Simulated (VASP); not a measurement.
# SiS2 (CdI2 type) (P-3m1) in VASP: further runs

Runs on SiS2 (CdI2 type). Level: PBE. Tasks: density of states, electric field gradients.

All numbers are computed with VASP 6.6.1; they aren't measurements. Logs are shortened: lines on timing, memory, paths and dates and some standing lists are left out, and cuts for length are marked.

## Step 1: The cell of the first run

The structure is trigonal, space group P-3m1 (No. 164). Conventional cell: a = 3.301 Å, b = 3.301 Å, c = 7.012 Å, α = 90.00°, β = 90.00°, γ = 120.00°. Within 3.1 Å of Si (site symmetry -3m) lie 6 S at 2.32 Å. S (site symmetry 3m) has 3 Si at 2.32 Å within 3.1 Å.

## Step 2: Density of states, PBE

File POSCAR:

```
SiS2
1.0
    3.3009958262      0.0000000000      0.0000000000
   -1.6504979131      2.8587462432      0.0000000000
    0.0000000000      0.0000000000      7.0122013097
Si S
1 2
Direct
    0.0000000000      0.0000000000      0.0000000000
    0.3333333333      0.6666666667      0.1887564540
    0.6666666667      0.3333333333      0.8112435460
```

File INCAR.step1:

```
SYSTEM = SiS2
  ALGO = Normal
  EDIFF = 1E-7
  ENCUT = 520
  GGA = PE
  ISIF = 2
  ISMEAR = -1
  LASPH = .True.
  LCHARG = .True.
  LREAL = .False.
  LWAVE = .False.
  NBANDS = 15
  NELM = 100
  PREC = Accurate
  SIGMA = 0.03
```

File KPOINTS.step1:

```
k-points
0
Gamma
  15 15 8
  0 0 0
```

File INCAR.step2:

```
SYSTEM = SiS2
  ALGO = Normal
  EDIFF = 1E-7
  ENCUT = 520
  GGA = PE
  ICHARG = 11
  ISIF = 2
  ISMEAR = -5
  LASPH = .True.
  LCHARG = .False.
  LORBIT = 11
  LREAL = .False.
  LWAVE = .False.
  NEDOS = 1001
  NELM = 100
  PREC = Accurate
  SIGMA = 0.03
```

File KPOINTS.step2:

```
k-points
0
Gamma
  23 23 12
  0 0 0
```

Potentials or basis: VASP PAW PBE potentials, release 64 (Si, S).

On the command line:

```console
> cat potpaw_PBE.64/Si/POTCAR potpaw_PBE.64/S/POTCAR > POTCAR
> cp INCAR.step1 INCAR
> cp KPOINTS.step1 KPOINTS
> mpirun -np 1 vasp_std > vasp.out
> cp INCAR.step2 INCAR
> cp KPOINTS.step2 KPOINTS
> mpirun -np 1 vasp_std > vasp.out
```

OUTCAR:

```text
SYSTEM = SiS2
   EDIFF = 1E-7
   ENCUT = 520
   GGA = PE
   ICHARG = 11
   ISIF = 2
   ISMEAR = -5
   LASPH = .True.
   LORBIT = 11
   LREAL = .False.
   NELM = 100
   PREC = Accurate

 ion  position               nearest neighbor table
   1  0.000  0.000  0.000-   2 2.32   3 2.32   2 2.32   3 2.32   3 2.32   2 2.32
   2  0.333  0.667  0.189-   1 2.32   1 2.32   1 2.32
   3  0.667  0.333  0.811-   1 2.32   1 2.32   1 2.32

  LATTYP: Found a hexagonal cell.
 ALAT       =     3.3009958262
 C/A-ratio  =     2.1242684568

  Lattice vectors:

 A1 = (   3.3009958262,   0.0000000000,   0.0000000000)
 A2 = (  -1.6504979131,   2.8587462432,   0.0000000000)
 A3 = (   0.0000000000,   0.0000000000,   7.0122013097)

Analysis of symmetry for initial positions (statically):
=====================================================================
 Subroutine PRICEL returns:
 Original cell was already a primitive cell.

 Routine SETGRP: Setting up the symmetry group for a
 hexagonal supercell.

 Subroutine GETGRP returns: Found 12 space group operations
 (whereof 12 operations were pure point group operations)
 out of a pool of 24 trial point group operations.

The static configuration has the point symmetry D_3d.

Analysis of symmetry for dynamics (positions and initial velocities):
=====================================================================
 Subroutine PRICEL returns:
 Original cell was already a primitive cell.

 Routine SETGRP: Setting up the symmetry group for a
 hexagonal supercell.

 Subroutine GETGRP returns: Found 12 space group operations
 (whereof 12 operations were pure point group operations)
 out of a pool of 24 trial point group operations.

The dynamic configuration has the point symmetry D_3d.

 Subroutine INISYM returns: Found 12 space group operations
 (whereof 12 operations are pure point group operations),
 and found     1 'primitive' translations

----------------------------------------------------------------------------------------

                                     Primitive cell

  volume of cell :      66.1721

  direct lattice vectors                    reciprocal lattice vectors
     3.300995826  0.000000000  0.000000000     0.302938887  0.174901848  0.000000000
    -1.650497913  2.858746243  0.000000000     0.000000000  0.349803695  0.000000000
     0.000000000  0.000000000  7.012201310     0.000000000  0.000000000  0.142608570

  length of vectors
     3.300995826  3.300995826  7.012201310     0.349803695  0.349803695  0.142608570

  position of ions in fractional coordinates (direct lattice)
     0.000000000  0.000000000  0.000000000
     0.333333333  0.666666667  0.188756454
     0.666666667  0.333333333  0.811243546

  ion indices of the primitive-cell ions
   primitive index   ion index
                 1           1
                 2           2
                 3           3

----------------------------------------------------------------------------------------

 KPOINTS: k-points

Automatic generation of k-mesh.
 Grid dimensions read from file:
 generate k-points for:   23   23   12

 Generating k-lattice:

  Cartesian coordinates                     Fractional coordinates (reciprocal lattice)
     0.013171256  0.007604428  0.000000000     0.043478261  0.000000000  0.000000000
     0.000000000  0.015208856  0.000000000     0.000000000  0.043478261  0.000000000
     0.000000000  0.000000000  0.011884047     0.000000000  0.000000000  0.083333333

  Length of vectors
     0.015208856  0.015208856  0.011884047

  Shift w.r.t. Gamma in fractional coordinates (k-lattice)
     0.000000000  0.000000000  0.000000000

 TETIRR: Found   9426 inequivalent tetrahedra from    38088

 Subroutine IBZKPT returns following result:
 ===========================================

 Found    612 irreducible k-points:

 Following reciprocal coordinates:
            Coordinates               Weight
  0.000000  0.000000  0.000000      1.000000
  0.043478  0.000000  0.000000      6.000000
  0.086957 -0.000000  0.000000      6.000000
  0.130435 -0.000000  0.000000      6.000000
  0.173913 -0.000000  0.000000      6.000000
  0.217391  0.000000  0.000000      6.000000
[... 16 lines left out ...]
  0.478261  0.043478  0.000000      6.000000
  0.086957  0.086957  0.000000      6.000000
 [... further k-points ...]
   k-points           NKPTS =    612   k-points in BZ     NKDIM =    612   number of bands    NBANDS=     12
   number of dos      NEDOS =   1001   number of ions     NIONS =      3
   total plane-waves  NPLWV =  42336
   dimension x,y,z NGX =    28 NGY =   28 NGZ =   54
   dimension x,y,z NGXF=    56 NGYF=   56 NGZF=  108
   ions per type =               1   2
   NGX,Y,Z   is equivalent  to a cutoff of  14.10, 14.10, 12.80 a.u.
   NGXF,Y,Z  is equivalent  to a cutoff of  28.20, 28.20, 25.60 a.u.
 SYSTEM =  SiS2
   PREC   = accura    normal or accurate (medium, high low for compatibility)
   ISTART =      0    job   : 0-new  1-cont  2-samecut
   ICHARG =     11    charge: 1-file 2-atom 10-const
   ISPIN  =      1    spin polarized calculation?
   LNONCOLLINEAR =      F non collinear calculations
   LSORBIT =      F    spin-orbit coupling
   LASPH  =      T    aspherical Exc in radial PAW
   ENCUT  =  520.0 eV  38.22 Ry    6.18 a.u.   6.14  6.14 13.04*2*pi/ulx,y,z
   NELM   =    100;   NELMIN=  2; NELMDL=  0     # of ELM steps
   EDIFF  = 0.1E-06   stopping-criterion for ELM
   LREAL  =      F    real-space projection
   EDIFFG = 0.1E-05   stopping-criterion for IOM
   NSW    =      0    number of steps for IOM
   IBRION =     -1    ionic relax: 0-MD 1-quasi-New 2-CG
   NFREE  =      0    steps in history (QN), initial steepest desc. (CG)
   ISIF   =      2    stress and relaxation
   ISYM   =      2    0-nonsym 1-usesym 2-fastsym
   POTIM  = 0.5000    time-step for ionic-motion
   TEBEG  =    0.0;   TEEND  =   0.0 temperature during run
   PSTRESS=    0.0 pullay stress
   NELECT =      16.0000    total number of electrons
   NUPDOWN=      -1.0000    fix difference up-down
   EMIN   =  10.00;   EMAX   =-10.00  energy-range for DOS
   EFERMI =   0.00;   METHOD = LEGACY
   ISMEAR =    -5;   SIGMA  =   0.03  broadening in eV -4-tet -1-fermi 0-gaus
   EFERMI_NEDOS =   21; number of points for ismear=-14 and -15
   IALGO  =     38    algorithm
   IMIX   =      4    mixing-type and parameters
     AMIX     =   0.40;   BMIX     =  1.00
     AMIX_MAG =   1.60;   BMIX_MAG =  1.00
  volume/ion in A,a.u.               =      22.06       148.85
  Fermi-wavevector in a.u.,A,eV,Ry     =   1.019897  1.927327 14.152655  1.040191
  Thomas-Fermi vector in A             =   2.153437
   LORBIT       =     11    0 simple, 1 ext, 2 COOP (PROOUT), +10 PAW based schemes
   GGA     = PE    functional components
   LHFCALC =     F    Hartree Fock is set to
   AEXX    =    0.0000 exact exchange contribution
   IVDW    =     0    specifies the selected vdW correction
   LEPSILON=     F    determine dielectric tensor
   LRPA    =     F    only Hartree local field effects (RPA)
 non-spin polarized calculation
 Fermi weights with tetrahedron method with Bloechl corrections
  energy-cutoff  :      520.00
  volume of cell :       66.17
 maximum number of plane-waves:      1806
 NGX is ok and might be reduce to    28

 number of electron      15.9999999 magnetization

 Free energy of the ion-electron system (eV)
  ---------------------------------------------------
  ext. energy  EPLUGINS =         0.00000000
  ---------------------------------------------------
  free energy    TOTEN  =       -15.32744007 eV

  energy without entropy =      -15.32744007  energy(sigma->0) =      -15.32744007

 E-fermi :   3.0414     XC(G=0):  -8.5870

 val. band max:        3.0207504838   @ k =   0.1304  -0.0000   0.0833
 cond. band min:       4.4195285782   @ k =   0.0000   0.4783   0.1667
 fundamental gap:      1.3987780944
 Fermi energy:         3.0413793602

 k-point     1 :       0.0000    0.0000    0.0000
  band No.  band energies     occupation
      1     -12.1597      2.00000
      2      -9.5661      2.00000
      3      -2.5005      2.00000
      4       2.1741      2.00000
      5       2.5789      2.00000
      6       2.5789      2.00000
      7       2.6386      2.00000
      8       2.6386      2.00000
      9       6.7025      0.00000
     10       7.5684      0.00000
     11       8.2300      0.00000
     12       8.2300      0.00000

 k-point     2 :       0.0435    0.0000    0.0000
  band No.  band energies     occupation
      1     -12.1317      2.00000
      2      -9.5464      2.00000
      3      -2.4859      2.00000
      4       2.1166      2.00000
      5       2.2393      2.00000
      6       2.3284      2.00000
      7       2.6682      2.00000
      8       2.8284      2.00000
      9       6.8425      0.00000
     10       7.7215      0.00000
     11       8.1683      0.00000
     12       8.2853      0.00000

 k-point     3 :       0.0870   -0.0000    0.0000
  band No.  band energies     occupation
      1     -12.0480      2.00000
      2      -9.4884      2.00000
      3      -2.4455      2.00000
      4       1.4679      2.00000
      5       2.0146      2.00000
      6       2.2115      2.00000
      7       2.4013      2.00000
      8       2.9662      2.00000
      9       7.0758      0.00000
     10       7.8747      0.00000
     11       8.3505      0.00000
     12       8.4484      0.00000

 k-point     4 :       0.1304   -0.0000    0.0000
  band No.  band energies     occupation
      1     -11.9095      2.00000
      2      -9.3947      2.00000
      3      -2.3913      2.00000
      4       0.6656      2.00000
      5       1.6874      2.00000
      6       1.9255      2.00000
      7       2.2537      2.00000
      8       3.0204      2.00000
      9       6.9821      0.00000
     10       8.0459      0.00000
     11       8.7051      0.00000
     12       8.8995      0.00000

 k-point     5 :       0.1739   -0.0000    0.0000
  band No.  band energies     occupation
      1     -11.7177      2.00000
      2      -9.2701      2.00000
      3      -2.3538      2.00000
      4      -0.1429      2.00000
      5       1.3662      2.00000
      6       1.3939      2.00000
      7       2.2828      2.00000
      8       3.0014      2.00000
      9       6.6161      0.00000
     10       8.3339      0.00000
     11       9.0212      0.00000
     12       9.4116      0.00000
[... 228 lines left out ...]
      1      -9.9069      2.00000
      2      -8.6665      2.00000
      3      -4.3912      2.00000
      4      -2.3575      2.00000
      5      -0.0059      2.00000
      6       0.2658      2.00000
      7       2.1059      2.00000
      8       2.4302      2.00000
      9       4.7549      0.00000
     10       8.3482      0.00000
     11       8.6388      0.00000
     12       9.8452      0.00000

 k-point    22 :       0.4348    0.0435    0.0000
  band No.  band energies     occupation
      1      -9.5660      2.00000
      2      -8.7628      2.00000
      3      -4.6380      2.00000
      4      -2.5602      2.00000
      5      -0.0560      2.00000
      6       0.3590      2.00000
      7       2.0334      2.00000
      8       2.3661      2.00000
      9       4.6056      0.00000
     10       8.2755      0.00000
     11       8.5713      0.00000
     12       9.8892      0.00000

 k-point    23 :       0.4783    0.0435    0.0000
  band No.  band energies     occupation
      1      -9.3922      2.00000
      2      -8.8522      2.00000
      3      -4.7198      2.00000
      4      -2.6339      2.00000
      5      -0.0788      2.00000
      6       0.4077      2.00000
      7       2.0020      2.00000
      8       2.3425      2.00000
      9       4.5550      0.00000
     10       8.2477      0.00000
     11       8.5553      0.00000
     12       9.9192      0.00000

 k-point    24 :       0.0870    0.0870    0.0000
  band No.  band energies     occupation
      1     -11.8270      2.00000
      2      -9.3401      2.00000
      3      -2.3671      2.00000
      4       0.6805      2.00000
      5       0.6815      2.00000
      6       2.2437      2.00000
      7       2.5154      2.00000
      8       2.6116      2.00000
      9       7.0590      0.00000
     10       8.2714      0.00000
     11       8.4157      0.00000
     12       9.3469      0.00000

 [... further k-points ...]

------------------------ aborting loop because EDIFF is reached ----------------------------------------

  FORCE on cell =-STRESS in cart. coord.  units (eV):
  Direction    XX          YY          ZZ          XY          YZ          ZX
  --------------------------------------------------------------------------------------
  -------------------------------------------------------------------------------------
  Total       -0.0876989     -0.0876989     -0.0671335      0.0000000      0.0000000      0.0000000
  in kB       -2.1233901     -2.1233901     -1.6254541      0.0000000      0.0000000      0.0000000
  external PRESSURE =      -1.9574114 kB  Pullay stress =       0.0000000 kB

 VOLUME and BASIS-vectors are now :
 -----------------------------------------------------------------------------
  energy-cutoff  :      520.00
  volume of cell :       66.17
      direct lattice vectors                 reciprocal lattice vectors
     3.300995826  0.000000000  0.000000000     0.302938887  0.174901848  0.000000000
    -1.650497913  2.858746243  0.000000000     0.000000000  0.349803695  0.000000000
     0.000000000  0.000000000  7.012201310     0.000000000  0.000000000  0.142608570

 POSITION                                       TOTAL-FORCE (eV/Angst)
 -----------------------------------------------------------------------------------
      0.00000      0.00000      0.00000         0.000000      0.000000      0.000000
     -0.00000      1.90583      1.32360         0.000000      0.000000     -0.019681
      1.65050      0.95292      5.68860        -0.000000     -0.000000      0.019681
 -----------------------------------------------------------------------------------
    total drift:                               -0.000000      0.000000      0.000000

  FREE ENERGIE OF THE ION-ELECTRON SYSTEM (eV)
  ---------------------------------------------------
  free  energy   TOTEN  =       -15.3274400712 eV

  energy  without entropy=      -15.3274400712  energy(sigma->0) =      -15.32744007

 total charge

# of ion       s       p       d       tot
------------------------------------------
    1        0.662   0.780   0.000   1.442
    2        1.356   2.384   0.000   3.740
    3        1.356   2.384   0.000   3.740
--------------------------------------------------
tot          3.374   5.548   0.000   8.922
```

Run time: 3.7 min. Hardware: 1 thread of AMD EPYC 9R45 (Zen 5), shared host; peak memory 0.51 GiB.

What came out:

```yaml
Valence_electrons_inside_the_program's_atomic_spheres: Si 1.44; S 3.74
```

Levels at points of the mesh, in eV from the valence-band top:
```
           k point  band 5  band 6  band 7  band 8  band 9  band 10  band 11  band 12
(0.00, 0.00, 0.00)   -0.44   -0.44   -0.38   -0.38    3.68     4.55     5.21     5.21
(0.00, 0.00, 0.50)   -0.44   -0.44   -0.38   -0.38    4.03     4.55     5.19     5.19
```

Caveat: this functional lacks dispersion, which binds the layers, so the pressure and a relaxed spacing across them are unreliable.

[end of part 1 of 2]
